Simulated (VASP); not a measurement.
# NaI (F-43m) in VASP: single point with r2SCAN

Aim: the single point of NaI with r2SCAN.

Everything below comes from runs of VASP 6.6.1. Logs are shortened: lines on timing, memory, paths and dates and some standing lists are left out, and cuts for length are marked.

## Step 1: The cell of the first run

The structure is cubic, space group F-43m (No. 216). Conventional cell: a = 7.086 Å, b = 7.086 Å, c = 7.086 Å, α = 90.00°, β = 90.00°, γ = 90.00°. Within 4.0 Å of Na (site symmetry -43m) lie 4 I at 3.07 Å. Within 4.0 Å of I (site symmetry -43m) lie 4 Na at 3.07 Å.

## Step 2: Single point, r2SCAN

POSCAR reads:

```
NaI
1.0
    0.0000000000      3.5431916810      3.5431916810
    3.5431916810      0.0000000000      3.5431916810
    3.5431916810      3.5431916810      0.0000000000
Na I
1 1
Direct
    0.0000000000      0.0000000000      0.0000000000
    0.2500000000      0.2500000000      0.2500000000
```

INCAR.step1 reads:

```
PREC = Accurate ; ENCUT = 550
ISMEAR = 0 ; SIGMA = 0.01
LREAL = False ; LASPH = True
NELM = 120 ; ISYM = -1
NBANDS = 14 ; GGA = PE
ALGO = Normal ; EDIFF = 1E-5
LWAVE = True ; LCHARG = False
GGA_COMPAT = False
```

INCAR.step2 reads:

```
PREC = Accurate ; ENCUT = 550
EDIFF = 1E-6 ; ISMEAR = 0
SIGMA = 0.01 ; LREAL = False
LASPH = True ; NELM = 120
ALGO = Normal ; ISIF = 2
LWAVE = False ; LCHARG = False
METAGGA = R2SCAN ; LMIXTAU = True
ISYM = -1 ; NBANDS = 14
ISTART = 1 ; GGA_COMPAT = False
```

KPOINTS reads:

```
explicit points
32
Reciprocal
  0.00000000   0.00000000   0.12500000 2
  0.00000000   0.00000000   0.37500000 2
  0.00000000   0.25000000   0.12500000 2
  0.00000000   0.25000000   0.37500000 2
  0.00000000   0.25000000   0.62500000 2
  0.00000000   0.25000000   0.87500000 2
  0.00000000   0.50000000   0.12500000 2
  0.00000000   0.50000000   0.37500000 2
  0.25000000   0.00000000   0.12500000 2
  0.25000000   0.00000000   0.37500000 2
  0.25000000   0.00000000   0.62500000 2
  0.25000000   0.00000000   0.87500000 2
  0.25000000   0.25000000   0.12500000 2
  0.25000000   0.25000000   0.37500000 2
  0.25000000   0.25000000   0.62500000 2
  0.25000000   0.25000000   0.87500000 2
  0.25000000   0.50000000   0.12500000 2
  0.25000000   0.50000000   0.37500000 2
  0.25000000   0.50000000   0.62500000 2
  0.25000000   0.50000000   0.87500000 2
  0.25000000   0.75000000   0.12500000 2
  0.25000000   0.75000000   0.37500000 2
  0.25000000   0.75000000   0.62500000 2
  0.25000000   0.75000000   0.87500000 2
  0.50000000   0.00000000   0.12500000 2
  0.50000000   0.00000000   0.37500000 2
  0.50000000   0.25000000   0.12500000 2
  0.50000000   0.25000000   0.37500000 2
  0.50000000   0.25000000   0.62500000 2
  0.50000000   0.25000000   0.87500000 2
  0.50000000   0.50000000   0.12500000 2
  0.50000000   0.50000000   0.37500000 2
```

Potentials or basis: VASP PAW PBE potentials, release 64 (Na_pv, I).

Run with:

```console
$ cat potpaw_PBE.64/Na_pv/POTCAR potpaw_PBE.64/I/POTCAR > POTCAR
$ cp INCAR.step1 INCAR
$ mpirun -np 1 vasp_std > vasp.out
$ cp INCAR.step2 INCAR
$ mpirun -np 1 vasp_std > vasp.out
```

OUTCAR:

```text
PREC = Accurate
   ENCUT = 550
   EDIFF = 1E-6
   ISMEAR = 0
   LREAL = False
   LASPH = True
   NELM = 120
   ISIF = 2
   METAGGA = R2SCAN
   ISYM = -1
   ISTART = 1

 ion  position               nearest neighbor table
   1  0.000  0.000  0.000-   2 3.07   2 3.07   2 3.07   2 3.07
   2  0.250  0.250  0.250-   1 3.07   1 3.07   1 3.07   1 3.07

IMPORTANT INFORMATION: All symmetrisations will be switched off!
NOSYMM: (Re-)initialisation of all symmetry stuff for point group C_1.

----------------------------------------------------------------------------------------

                                     Primitive cell

  volume of cell :      88.9639

  direct lattice vectors                    reciprocal lattice vectors
     0.000000000  3.543191681  3.543191681    -0.141115707  0.141115707  0.141115707
     3.543191681  0.000000000  3.543191681     0.141115707 -0.141115707  0.141115707
     3.543191681  3.543191681  0.000000000     0.141115707  0.141115707 -0.141115707

  length of vectors
     5.010829729  5.010829729  5.010829729     0.244419575  0.244419575  0.244419575

  position of ions in fractional coordinates (direct lattice)
     0.000000000  0.000000000  0.000000000
     0.250000000  0.250000000  0.250000000

  ion indices of the primitive-cell ions
   primitive index   ion index
                 1           1
                 2           2

----------------------------------------------------------------------------------------

 KPOINTS: explicit points

Read explicit list of k-points.

 Found     32 k-points:

 Following reciprocal coordinates:
            Coordinates               Weight
  0.000000  0.000000  0.125000      0.031250
  0.000000  0.000000  0.375000      0.031250
  0.000000  0.250000  0.125000      0.031250
  0.000000  0.250000  0.375000      0.031250
  0.000000  0.250000  0.625000      0.031250
  0.000000  0.250000  0.875000      0.031250
[... 16 lines left out ...]
  0.250000  0.750000  0.625000      0.031250
  0.250000  0.750000  0.875000      0.031250
 [... further k-points ...]
   k-points           NKPTS =     32   k-points in BZ     NKDIM =     32   number of bands    NBANDS=     14
   number of dos      NEDOS =    301   number of ions     NIONS =      2
   total plane-waves  NPLWV =  64000
   dimension x,y,z NGX =    40 NGY =   40 NGZ =   40
   dimension x,y,z NGXF=    80 NGYF=   80 NGZF=   80
   ions per type =               1   1
   NGX,Y,Z   is equivalent  to a cutoff of  13.27, 13.27, 13.27 a.u.
   NGXF,Y,Z  is equivalent  to a cutoff of  26.54, 26.54, 26.54 a.u.
 SYSTEM =  unknown system
   PREC   = accura    normal or accurate (medium, high low for compatibility)
   ISTART =      1    job   : 0-new  1-cont  2-samecut
   ICHARG =      0    charge: 1-file 2-atom 10-const
   ISPIN  =      1    spin polarized calculation?
   LNONCOLLINEAR =      F non collinear calculations
   LSORBIT =      F    spin-orbit coupling
   LASPH  =      T    aspherical Exc in radial PAW
   ENCUT  =  550.0 eV  40.42 Ry    6.36 a.u.   9.58  9.58  9.58*2*pi/ulx,y,z
   NELM   =    120;   NELMIN=  2; NELMDL=  0     # of ELM steps
   EDIFF  = 0.1E-05   stopping-criterion for ELM
   LREAL  =      F    real-space projection
   EDIFFG = 0.1E-04   stopping-criterion for IOM
   NSW    =      0    number of steps for IOM
   IBRION =     -1    ionic relax: 0-MD 1-quasi-New 2-CG
   NFREE  =      0    steps in history (QN), initial steepest desc. (CG)
   ISIF   =      2    stress and relaxation
   ISYM   =     -1    0-nonsym 1-usesym 2-fastsym
   POTIM  = 0.5000    time-step for ionic-motion
   TEBEG  =    0.0;   TEEND  =   0.0 temperature during run
   PSTRESS=    0.0 pullay stress
   NELECT =      14.0000    total number of electrons
   NUPDOWN=      -1.0000    fix difference up-down
   EMIN   =  10.00;   EMAX   =-10.00  energy-range for DOS
   EFERMI =   0.00;   METHOD = LEGACY
   ISMEAR =     0;   SIGMA  =   0.01  broadening in eV -4-tet -1-fermi 0-gaus
   EFERMI_NEDOS =   21; number of points for ismear=-14 and -15
   IALGO  =     38    algorithm
   IMIX   =      4    mixing-type and parameters
     AMIX     =   0.40;   BMIX     =  1.00
     AMIX_MAG =   1.60;   BMIX_MAG =  1.00
  volume/ion in A,a.u.               =      44.48       300.18
  Fermi-wavevector in a.u.,A,eV,Ry     =   0.883852  1.670238 10.628794  0.781194
  Thomas-Fermi vector in A             =   2.004674
   LORBIT       =      0    0 simple, 1 ext, 2 COOP (PROOUT), +10 PAW based schemes
   METAGGA = R2SCAN    functional components
   LHFCALC =     F    Hartree Fock is set to
   AEXX    =    0.0000 exact exchange contribution
   IVDW    =     0    specifies the selected vdW correction
   LEPSILON=     F    determine dielectric tensor
   LRPA    =     F    only Hartree local field effects (RPA)
 non-spin polarized calculation
 Gauss-broadening in eV      SIGMA  =   0.01
  energy-cutoff  :      550.00
  volume of cell :       88.96
 maximum number of plane-waves:      2646
 NGX is ok and might be reduce to    40

 number of electron      14.0000001 magnetization

 Free energy of the ion-electron system (eV)
  ---------------------------------------------------
  ext. energy  EPLUGINS =         0.00000000
  ---------------------------------------------------
  free energy    TOTEN  =       -30.91867908 eV

  energy without entropy =      -30.91867908  energy(sigma->0) =      -30.91867908

 E-fermi :  -1.4355     XC(G=0):  -6.8017

 val. band max:       -1.4810930069   @ k =   0.0000   0.0000   0.1250
 cond. band min:       3.3125395839   @ k =   0.0000   0.0000   0.1250
 fundamental gap:      4.7936325908
 Fermi energy:        -1.4354898176

 k-point     1 :       0.0000    0.0000    0.1250
  band No.  band energies     occupation
      1     -24.3444      2.00000
      2     -24.3440      2.00000
      3     -24.3440      2.00000
      4     -12.1773      2.00000
      5      -1.6890      2.00000
      6      -1.4811      2.00000
      7      -1.4811      2.00000
      8       3.3125      0.00000
      9       6.8700      0.00000
     10       7.2137      0.00000
     11       7.2137      0.00000
     12       8.4900      0.00000
     13       8.4900      0.00000
     14      10.1451      0.00000

 k-point     2 :       0.0000    0.0000    0.3750
  band No.  band energies     occupation
      1     -24.3462      2.00000
      2     -24.3443      2.00000
      3     -24.3443      2.00000
      4     -12.0800      2.00000
      5      -2.5332      2.00000
      6      -1.5743      2.00000
      7      -1.5743      2.00000
      8       4.5228      0.00000
      9       6.6161      0.00000
     10       6.8972      0.00000
     11       6.8972      0.00000
     12       9.4572      0.00000
     13       9.4586      0.00000
     14       9.4586      0.00000

 k-point     3 :       0.0000    0.2500    0.1250
  band No.  band energies     occupation
      1     -24.3451      2.00000
      2     -24.3442      2.00000
      3     -24.3442      2.00000
      4     -12.1323      2.00000
      5      -2.0320      2.00000
      6      -1.5867      2.00000
      7      -1.5715      2.00000
      8       4.0254      0.00000
      9       6.4106      0.00000
     10       6.9876      0.00000
     11       7.4858      0.00000
     12       7.9433      0.00000
     13       9.1018      0.00000
     14      10.3812      0.00000

 k-point     4 :       0.0000    0.2500    0.3750
  band No.  band energies     occupation
      1     -24.3460      2.00000
      2     -24.3446      2.00000
      3     -24.3445      2.00000
      4     -12.0677      2.00000
      5      -2.3475      2.00000
      6      -1.7754      2.00000
      7      -1.7281      2.00000
      8       4.5724      0.00000
      9       5.8955      0.00000
     10       6.6917      0.00000
     11       8.0801      0.00000
     12       8.6980      0.00000
     13      10.1011      0.00000
     14      11.2808      0.00000

 k-point     5 :       0.0000    0.2500    0.6250
  band No.  band energies     occupation
      1     -24.3464      2.00000
      2     -24.3449      2.00000
      3     -24.3445      2.00000
      4     -12.0342      2.00000
      5      -2.4498      2.00000
      6      -2.0666      2.00000
      7      -1.6781      2.00000
      8       5.2612      0.00000
      9       5.7717      0.00000
     10       7.0345      0.00000
     11       7.5537      0.00000
[... 276 lines left out ...]
 k-point    22 :       0.2500    0.7500    0.3750
  band No.  band energies     occupation
      1     -24.3465      2.00000
      2     -24.3450      2.00000
      3     -24.3447      2.00000
      4     -12.0209      2.00000
      5      -2.4006      2.00000
      6      -2.1070      2.00000
      7      -1.8187      2.00000
      8       4.9020      0.00000
      9       6.0950      0.00000
     10       6.8928      0.00000
     11       7.8293      0.00000
     12       9.2638      0.00000
     13      10.3950      0.00000
     14      11.0572      0.00000

 k-point    23 :       0.2500    0.7500    0.6250
  band No.  band energies     occupation
      1     -24.3465      2.00000
      2     -24.3450      2.00000
      3     -24.3447      2.00000
      4     -12.0209      2.00000
      5      -2.4006      2.00000
      6      -2.1070      2.00000
      7      -1.8187      2.00000
      8       4.9020      0.00000
      9       6.0950      0.00000
     10       6.8928      0.00000
     11       7.8293      0.00000
     12       9.2638      0.00000
     13      10.3950      0.00000
     14      11.0572      0.00000

 k-point    24 :       0.2500    0.7500    0.8750
  band No.  band energies     occupation
      1     -24.3462      2.00000
      2     -24.3447      2.00000
      3     -24.3444      2.00000
      4     -12.0536      2.00000
      5      -2.4374      2.00000
      6      -1.8993      2.00000
      7      -1.6642      2.00000
      8       5.1127      0.00000
      9       5.8816      0.00000
     10       6.5855      0.00000
     11       7.5737      0.00000
     12       8.8426      0.00000
     13      10.5122      0.00000
     14      10.9277      0.00000

 [... further k-points ...]

------------------------ aborting loop because EDIFF is reached ----------------------------------------

  FORCE on cell =-STRESS in cart. coord.  units (eV):
  Direction    XX          YY          ZZ          XY          YZ          ZX
  --------------------------------------------------------------------------------------
  -------------------------------------------------------------------------------------
  Total       -0.0423892     -0.0423892     -0.0423842     -0.0024979      0.0024799      0.0024799
  in kB       -0.7633988     -0.7633991     -0.7633097     -0.0449861      0.0446606      0.0446610
  external PRESSURE =      -0.7633692 kB  Pullay stress =       0.0000000 kB

 VOLUME and BASIS-vectors are now :
 -----------------------------------------------------------------------------
  energy-cutoff  :      550.00
  volume of cell :       88.96
      direct lattice vectors                 reciprocal lattice vectors
     0.000000000  3.543191681  3.543191681    -0.141115707  0.141115707  0.141115707
     3.543191681  0.000000000  3.543191681     0.141115707 -0.141115707  0.141115707
     3.543191681  3.543191681  0.000000000     0.141115707  0.141115707 -0.141115707

 POSITION                                       TOTAL-FORCE (eV/Angst)
 -----------------------------------------------------------------------------------
      0.00000      0.00000      0.00000         0.000070      0.000070     -0.000069
      1.77160      1.77160      1.77160        -0.000070     -0.000070      0.000069
 -----------------------------------------------------------------------------------
    total drift:                               -0.000005     -0.000005      0.000009

  FREE ENERGIE OF THE ION-ELECTRON SYSTEM (eV)
  ---------------------------------------------------
  free  energy   TOTEN  =       -30.9186790832 eV

  energy  without entropy=      -30.9186790832  energy(sigma->0) =      -30.91867908
```

It took 4.7 min on 1 thread of Intel Xeon 8259CL, shared host; peak memory 0.27 GiB.

Results:

```yaml
Free_energy: -30.9187 eV
Pressure: -0.1 GPa
Band_gap_on_the_k_mesh: 4.79 eV
```

Caveat: the structure was generated, so it needn't be the stable form of NaI; the PAW data sets were made with another functional, which shifts forces and pressure a little; spin-orbit coupling is left out, which moves the levels of the heavy elements; a shifted mesh leaves out Γ, where band edges can lie.
